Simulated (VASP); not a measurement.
A run of VASP 6.6.1:

Contents of INCAR:

```
  PREC = Accurate
  ENCUT = 1340
  EDIFF = 1E-6
  ISMEAR = 0
  SIGMA = 0.02
  LREAL = F
  LASPH = T
  NELM = 120
  ALGO = Normal
  ISIF = 2
  LWAVE = F
  LCHARG = F
  GGA = PE
  NBANDS = 28
  GGA_COMPAT = F
```

File KPOINTS:

```
Automatic mesh
0
Gamma
  8 8 8
```

The input POSCAR:

```
BaTiO3
1.0
    4.1398284613      0.0000000000      0.0000000000
    0.0000000000      3.9889502321      0.0000000000
    0.0000000000      0.0000000000      3.9889502321
Ba Ti O
1 1 3
Direct
    0.5000000000      0.5000000000      0.5000000000
    0.0000000000      0.0000000000      0.0000000000
    0.5000000000      0.0000000000      0.0000000000
    0.0000000000      0.5000000000      0.0000000000
    0.0000000000      0.0000000000      0.5000000000
```

Potentials or basis: VASP PAW PBE potentials, release 64 (Ba_sv, Ti_sv, O_h).

Run with:

```console
$ cat potpaw_PBE.64/Ba_sv/POTCAR potpaw_PBE.64/Ti_sv/POTCAR potpaw_PBE.64/O_h/POTCAR > POTCAR
$ mpirun -np 1 vasp_std > vasp.out
```

Hardware: 1 thread of Intel(R) Xeon(R) Platinum 8488C (Sapphire Rapids), with other jobs on the host.

Q: Estimate the wall time of this run.

A: It took 9.7 min on 1 thread of Intel(R) Xeon(R) Platinum 8488C (Sapphire Rapids), on a shared host, peak memory 0.72 GiB. Counts: scf iterations 16, k points 75.
